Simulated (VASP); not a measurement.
# FeO (Fm-3m) in VASP: single point with LDA+U

Aim: the single point of FeO with LDA+U.

Program: VASP 6.6.1. These are calculated values, not measurements. Logs are shortened: lines on timing, memory, paths and dates and some standing lists are left out, and cuts for length are marked.

### 1 The cell of the first run

It takes space group Fm-3m (No. 225, cubic). Conventional cell: a = 4.311 Å, b = 4.311 Å, c = 4.311 Å, α = 90.00°, β = 90.00°, γ = 90.00°. Fe (site symmetry m-3m) has 6 O at 2.16 Å within 2.9 Å. O (site symmetry m-3m) has 6 Fe at 2.16 Å within 2.9 Å.

### 2 Single point, LDA+U

The input, INCAR:

```
SYSTEM = FeO
PREC = Accurate
ENCUT = 600
EDIFF = 1E-6
ISMEAR = 0
SIGMA = 0.05
LREAL = .FALSE.
LASPH = .TRUE.
NELM = 200
ALGO = Normal
ISIF = 2
LWAVE = .FALSE.
LCHARG = .TRUE.
LMAXMIX = 4
LDAU = .TRUE.
LDAUTYPE = 2
LDAUL = 2 -1
LDAUU = 2 0
LDAUJ = 0 0
LDAUPRINT = 1
GGA = CA
LELF = .TRUE.
LVHAR = .TRUE.
NBANDS = 14
GGA_COMPAT = .FALSE.
```

The input, KPOINTS:

```
regular mesh
0
G
  12 12 12
  0 0 0
```

The input, POSCAR:

```
FeO
1.0
    0.0000000000      2.1554001622      2.1554001622
    2.1554001622      0.0000000000      2.1554001622
    2.1554001622      2.1554001622      0.0000000000
Fe O
1 1
Direct
    0.0000000000      0.0000000000      0.0000000000
    0.5000000000      0.5000000000      0.5000000000
```

Potentials or basis: VASP PAW LDA potentials, release 64 (Fe, O).

Started as:

```sh
$ cat potpaw_LDA.64/Fe/POTCAR potpaw_LDA.64/O/POTCAR > POTCAR
$ mpirun -np 1 vasp_std > vasp.out
```

OUTCAR:

```text
SYSTEM = FeO
   PREC = Accurate
   ENCUT = 600
   EDIFF = 1E-6
   ISMEAR = 0
   LREAL = .FALSE.
   LASPH = .TRUE.
   NELM = 200
   ISIF = 2
   GGA = CA

 ion  position               nearest neighbor table
   1  0.000  0.000  0.000-   2 2.16   2 2.16   2 2.16   2 2.16   2 2.16   2 2.16
   2  0.500  0.500  0.500-   1 2.16   1 2.16   1 2.16   1 2.16   1 2.16   1 2.16

  LATTYP: Found a face centered cubic cell.
 ALAT       =     4.3108003244

  Lattice vectors:

 A1 = (   0.0000000000,   2.1554001622,   2.1554001622)
 A2 = (   2.1554001622,   0.0000000000,   2.1554001622)
 A3 = (   2.1554001622,   2.1554001622,   0.0000000000)

Analysis of symmetry for initial positions (statically):
=====================================================================
 Subroutine PRICEL returns:
 Original cell was already a primitive cell.

 Routine SETGRP: Setting up the symmetry group for a
 face centered cubic supercell.

 Subroutine GETGRP returns: Found 48 space group operations
 (whereof 48 operations were pure point group operations)
 out of a pool of 48 trial point group operations.

The static configuration has the point symmetry O_h .

Analysis of symmetry for dynamics (positions and initial velocities):
=====================================================================
 Subroutine PRICEL returns:
 Original cell was already a primitive cell.

 Routine SETGRP: Setting up the symmetry group for a
 face centered cubic supercell.

 Subroutine GETGRP returns: Found 48 space group operations
 (whereof 48 operations were pure point group operations)
 out of a pool of 48 trial point group operations.

The dynamic configuration has the point symmetry O_h .

 Subroutine INISYM returns: Found 48 space group operations
 (whereof 48 operations are pure point group operations),
 and found     1 'primitive' translations

----------------------------------------------------------------------------------------

                                     Primitive cell

  volume of cell :      20.0269

  direct lattice vectors                    reciprocal lattice vectors
     0.000000000  2.155400162  2.155400162    -0.231975486  0.231975486  0.231975486
     2.155400162  0.000000000  2.155400162     0.231975486 -0.231975486  0.231975486
     2.155400162  2.155400162  0.000000000     0.231975486  0.231975486 -0.231975486

  length of vectors
     3.048196142  3.048196142  3.048196142     0.401793328  0.401793328  0.401793328

  position of ions in fractional coordinates (direct lattice)
     0.000000000  0.000000000  0.000000000
     0.500000000  0.500000000  0.500000000

  ion indices of the primitive-cell ions
   primitive index   ion index
                 1           1
                 2           2

----------------------------------------------------------------------------------------

 KPOINTS: regular mesh

Automatic generation of k-mesh.
 Grid dimensions read from file:
 generate k-points for:   12   12   12

 Generating k-lattice:

  Cartesian coordinates                     Fractional coordinates (reciprocal lattice)
    -0.019331290  0.019331290  0.019331290     0.083333333  0.000000000  0.000000000
     0.019331290 -0.019331290  0.019331290     0.000000000  0.083333333  0.000000000
     0.019331290  0.019331290 -0.019331290     0.000000000  0.000000000  0.083333333

  Length of vectors
     0.033482777  0.033482777  0.033482777

  Shift w.r.t. Gamma in fractional coordinates (k-lattice)
     0.000000000  0.000000000  0.000000000

 Subroutine IBZKPT returns following result:
 ===========================================

 Found     72 irreducible k-points:

 Following reciprocal coordinates:
            Coordinates               Weight
  0.000000  0.000000  0.000000      1.000000
  0.083333  0.000000  0.000000      8.000000
  0.166667  0.000000  0.000000      8.000000
  0.250000  0.000000  0.000000      8.000000
  0.333333  0.000000  0.000000      8.000000
  0.416667  0.000000  0.000000      8.000000
[... 16 lines left out ...]
  0.500000  0.166667  0.000000     24.000000
 -0.416667  0.166667  0.000000     24.000000
 [... further k-points ...]
   k-points           NKPTS =     72   k-points in BZ     NKDIM =     72   number of bands    NBANDS=     14
   number of dos      NEDOS =    301   number of ions     NIONS =      2
   total plane-waves  NPLWV =  13824
   dimension x,y,z NGX =    24 NGY =   24 NGZ =   24
   dimension x,y,z NGXF=    48 NGYF=   48 NGZF=   48
   ions per type =               1   1
   NGX,Y,Z   is equivalent  to a cutoff of  13.09, 13.09, 13.09 a.u.
   NGXF,Y,Z  is equivalent  to a cutoff of  26.18, 26.18, 26.18 a.u.
 SYSTEM =  FeO
   PREC   = accura    normal or accurate (medium, high low for compatibility)
   ISTART =      0    job   : 0-new  1-cont  2-samecut
   ICHARG =      2    charge: 1-file 2-atom 10-const
   ISPIN  =      1    spin polarized calculation?
   LNONCOLLINEAR =      F non collinear calculations
   LSORBIT =      F    spin-orbit coupling
   LASPH  =      T    aspherical Exc in radial PAW
   ENCUT  =  600.0 eV  44.10 Ry    6.64 a.u.   6.09  6.09  6.09*2*pi/ulx,y,z
   NELM   =    200;   NELMIN=  2; NELMDL= -5     # of ELM steps
   EDIFF  = 0.1E-05   stopping-criterion for ELM
   LREAL  =      F    real-space projection
   EDIFFG = 0.1E-04   stopping-criterion for IOM
   NSW    =      0    number of steps for IOM
   IBRION =     -1    ionic relax: 0-MD 1-quasi-New 2-CG
   NFREE  =      0    steps in history (QN), initial steepest desc. (CG)
   ISIF   =      2    stress and relaxation
   ISYM   =      2    0-nonsym 1-usesym 2-fastsym
   POTIM  = 0.5000    time-step for ionic-motion
   TEBEG  =    0.0;   TEEND  =   0.0 temperature during run
   PSTRESS=    0.0 pullay stress
   NELECT =      14.0000    total number of electrons
   NUPDOWN=      -1.0000    fix difference up-down
   EMIN   =  10.00;   EMAX   =-10.00  energy-range for DOS
   EFERMI =   0.00;   METHOD = LEGACY
   ISMEAR =     0;   SIGMA  =   0.05  broadening in eV -4-tet -1-fermi 0-gaus
   EFERMI_NEDOS =   21; number of points for ismear=-14 and -15
   IALGO  =     38    algorithm
   IMIX   =      4    mixing-type and parameters
     AMIX     =   0.40;   BMIX     =  1.00
     AMIX_MAG =   1.60;   BMIX_MAG =  1.00
  volume/ion in A,a.u.               =      10.01        67.57
  Fermi-wavevector in a.u.,A,eV,Ry     =   1.452935  2.745650 28.722183  2.111021
  Thomas-Fermi vector in A             =   2.570260
   LORBIT       =      0    0 simple, 1 ext, 2 COOP (PROOUT), +10 PAW based schemes
 LDA+U is selected, type is set to LDAUTYPE =  2
   angular momentum for each species LDAUL =     2   -1
   U (eV)           for each species LDAUU =   2.0  0.0
   J (eV)           for each species LDAUJ =   0.0  0.0
   GGA     = CA    functional components
   LHFCALC =     F    Hartree Fock is set to
   AEXX    =    0.0000 exact exchange contribution
   IVDW    =     0    specifies the selected vdW correction
   LEPSILON=     F    determine dielectric tensor
   LRPA    =     F    only Hartree local field effects (RPA)
 non-spin polarized calculation
 Gauss-broadening in eV      SIGMA  =   0.05
  energy-cutoff  :      600.00
  volume of cell :       20.03
 maximum number of plane-waves:       692
   NGX = 13   NGY = 13   NGZ = 13

atom =   1  type =  1  l = 2

 onsite density matrix

spin component  1

  0.9420 -0.0000 -0.0000 -0.0000 -0.0000
 -0.0000  0.9420  0.0000 -0.0000  0.0000
 -0.0000  0.0000  0.1705  0.0000  0.0000
 -0.0000 -0.0000  0.0000  0.9420 -0.0000
 -0.0000  0.0000  0.0000 -0.0000  0.1705

spin component  2

  0.9420 -0.0000 -0.0000 -0.0000 -0.0000
 -0.0000  0.9420  0.0000 -0.0000  0.0000
 -0.0000  0.0000  0.1705  0.0000  0.0000
 -0.0000 -0.0000  0.0000  0.9420 -0.0000
 -0.0000  0.0000  0.0000 -0.0000  0.1705

 occupancies and eigenvectors

  o =  0.1705  v =  0.0000  0.0000 -0.9878  0.0000 -0.1560  0.0000  0.0000  0.0000  0.0000  0.0000      0.0000  0.0000  0.0000  0.0000  0.0000  0.0000  0.0000  0.0000  0.0000  0.0000
  o =  0.1705  v =  0.0000  0.0000  0.0000  0.0000  0.0000  0.0000  0.0000 -0.9878  0.0000 -0.1560      0.0000  0.0000  0.0000  0.0000  0.0000  0.0000  0.0000  0.0000  0.0000  0.0000
  o =  0.1705  v =  0.0000 -0.0000 -0.1560  0.0000  0.9878  0.0000  0.0000  0.0000  0.0000  0.0000      0.0000  0.0000  0.0000  0.0000  0.0000  0.0000  0.0000  0.0000  0.0000  0.0000
  o =  0.1705  v =  0.0000  0.0000  0.0000  0.0000  0.0000  0.0000 -0.0000 -0.1560  0.0000  0.9878      0.0000  0.0000  0.0000  0.0000  0.0000  0.0000  0.0000  0.0000  0.0000  0.0000
  o =  0.9420  v =  0.0000  0.0000  0.0000  0.0000  0.0000  0.0000 -0.9368 -0.0000 -0.3497 -0.0000      0.0000  0.0000  0.0000  0.0000  0.0000  0.0000  0.0000  0.0000  0.0000  0.0000
  o =  0.9420  v =  0.0000 -0.9368 -0.0000 -0.3497 -0.0000  0.0000  0.0000  0.0000  0.0000  0.0000      0.0000  0.0000  0.0000  0.0000  0.0000  0.0000  0.0000  0.0000  0.0000  0.0000
  o =  0.9420  v =  0.0000 -0.3497  0.0000  0.9368  0.0000  0.0000  0.0000  0.0000  0.0000  0.0000      0.0000  0.0000  0.0000  0.0000  0.0000  0.0000  0.0000  0.0000  0.0000  0.0000
  o =  0.9420  v =  0.0000  0.0000  0.0000  0.0000  0.0000  0.0000 -0.3497  0.0000  0.9368  0.0000      0.0000  0.0000  0.0000  0.0000  0.0000  0.0000  0.0000  0.0000  0.0000  0.0000
  o =  0.9420  v =  0.0000  0.0000  0.0000  0.0000  0.0000  1.0000  0.0000  0.0000  0.0000  0.0000      0.0000  0.0000  0.0000  0.0000  0.0000  0.0000  0.0000  0.0000  0.0000  0.0000
  o =  0.9420  v =  1.0000  0.0000  0.0000  0.0000  0.0000  0.0000  0.0000  0.0000  0.0000  0.0000      0.0000  0.0000  0.0000  0.0000  0.0000  0.0000  0.0000  0.0000  0.0000  0.0000

 number of electron      13.9999998 magnetization

 Free energy of the ion-electron system (eV)
  ---------------------------------------------------
  ext. energy  EPLUGINS =         0.00000000
  ---------------------------------------------------
  free energy    TOTEN  =       -13.84831746 eV

  energy without entropy =      -13.84831497  energy(sigma->0) =      -13.84831621

 E-fermi :   4.6426     XC(G=0): -12.6547

 val. band max:        4.5256045949   @ k =   0.5000   0.0000   0.0000
 cond. band min:       4.7374500006   @ k =   0.0000   0.0000   0.0000
 fundamental gap:      0.2118454057
 Fermi energy:         4.6425826800

 k-point     1 :       0.0000    0.0000    0.0000
  band No.  band energies     occupation
      1     -14.8374      2.00000
      2       1.7184      2.00000
      3       1.7184      2.00000
      4       1.7184      2.00000
      5       3.2015      2.00000
      6       3.2015      2.00000
      7       3.2017      2.00000
      8       4.7375      0.00729
      9       4.7380      0.00696
     10       6.3150      0.00000
     11      21.4435      0.00000
     12      22.8190      0.00000
     13      22.8192      0.00000
     14      22.8192      0.00000

 k-point     2 :       0.0833    0.0000    0.0000
  band No.  band energies     occupation
      1     -14.7696      2.00000
      2       1.1758      2.00000
      3       1.4972      2.00000
      4       1.4972      2.00000
      5       3.2946      2.00000
      6       3.2947      2.00000
      7       3.3519      2.00000
      8       4.9619      0.00000
      9       4.9624      0.00000
     10       6.7533      0.00000
     11      20.1916      0.00000
     12      22.6720      0.00000
     13      22.6721      0.00000
     14      23.6241      0.00000

 k-point     3 :       0.1667    0.0000    0.0000
  band No.  band energies     occupation
      1     -14.5785      2.00000
      2       0.0991      2.00000
      3       1.0297      2.00000
      4       1.0297      2.00000
      5       3.4965      2.00000
      6       3.4966      2.00000
      7       3.5805      2.00000
      8       5.4973      0.00000
      9       5.4978      0.00000
     10       7.7416      0.00000
     11      18.3794      0.00000
     12      22.0248      0.00000
     13      22.0248      0.00000
     14      24.2702      0.00000
[... 324 lines left out ...]
 k-point    23 :       0.5000    0.1667    0.0000
  band No.  band energies     occupation
      1     -13.6806      2.00000
      2      -2.3616      2.00000
      3      -0.4122      2.00000
      4      -0.0122      2.00000
      5       3.8262      2.00000
      6       4.2901      2.00000
      7       4.4840      1.99999
      8       6.6120      0.00000
      9       6.7063      0.00000
     10      11.5234      0.00000
     11      14.3863      0.00000
     12      17.0687      0.00000
     13      19.3554      0.00000
     14      24.9113      0.00000

 k-point    24 :      -0.4167    0.1667    0.0000
  band No.  band energies     occupation
      1     -13.6521      2.00000
      2      -2.4279      2.00000
      3      -0.4519      2.00000
      4      -0.1053      2.00000
      5       4.1063      2.00000
      6       4.1752      2.00000
      7       4.4427      2.00000
      8       6.4023      0.00000
      9       7.0746      0.00000
     10      11.6069      0.00000
     11      14.2915      0.00000
     12      16.8867      0.00000
     13      19.3072      0.00000
     14      26.0387      0.00000

 [... further k-points ...]

------------------------ aborting loop because EDIFF is reached ----------------------------------------

  FORCE on cell =-STRESS in cart. coord.  units (eV):
  Direction    XX          YY          ZZ          XY          YZ          ZX
  --------------------------------------------------------------------------------------
  -------------------------------------------------------------------------------------
  Total       -4.7604333     -4.7604333     -4.7604333     -0.0000000     -0.0000000      0.0000000
  in kB     -380.8406883   -380.8406883   -380.8406883     -0.0000000     -0.0000000      0.0000000
  external PRESSURE =    -380.8406883 kB  Pullay stress =       0.0000000 kB

 VOLUME and BASIS-vectors are now :
 -----------------------------------------------------------------------------
  energy-cutoff  :      600.00
  volume of cell :       20.03
      direct lattice vectors                 reciprocal lattice vectors
     0.000000000  2.155400162  2.155400162    -0.231975486  0.231975486  0.231975486
     2.155400162  0.000000000  2.155400162     0.231975486 -0.231975486  0.231975486
     2.155400162  2.155400162  0.000000000     0.231975486  0.231975486 -0.231975486

 POSITION                                       TOTAL-FORCE (eV/Angst)
 -----------------------------------------------------------------------------------
      0.00000      0.00000      0.00000         0.000000     -0.000000     -0.000000
      2.15540      2.15540      2.15540        -0.000000      0.000000      0.000000
 -----------------------------------------------------------------------------------
    total drift:                                0.000000     -0.000000     -0.000000

  FREE ENERGIE OF THE ION-ELECTRON SYSTEM (eV)
  ---------------------------------------------------
  free  energy   TOTEN  =       -13.8483174579 eV

  energy  without entropy=      -13.8483149719  energy(sigma->0) =      -13.84831621
```

Run time: 20 s. Hardware: 1 thread of Intel Xeon 8481C, shared host; peak memory 0.14 GiB.

What came out:

```
Free energy            : -13.8483 eV
Pressure               : -38.1 GPa
Band gap on the k mesh : 0.21 eV (least direct gap 0.61 eV)
```

Levels at points of the mesh, in eV from the valence-band top:
| k point | band 5 | band 6 | band 7 | band 8 | band 9 | band 10 |
| --- | --- | --- | --- | --- | --- | --- |
| (0.00, 0.00, 0.00) | -1.32 | -1.32 | -1.32 | 0.21 | 0.21 | 1.79 |
| (0.50, 0.00, 0.00) | -0.30 | -0.30 | 0.00 | 2.70 | 2.70 | 5.67 |
| (0.50, 0.50, 0.00) | -2.44 | -0.04 | -0.04 | 0.69 | 1.11 | 7.20 |

Eigenvalues of the final occupation matrices:
| site | spin | trace | eigenvalues |
| --- | --- | --- | --- |
| site 1 d | 1 | 3.17 | 0.17 0.17 0.94 0.94 0.94 |
| site 1 d | 2 | 3.17 | 0.17 0.17 0.94 0.94 0.94 |

Caveat: the cell stands under tension; the run has no spin polarisation. Spin polarisation is off, so any magnetic state and its effect on volume and gap are missing.
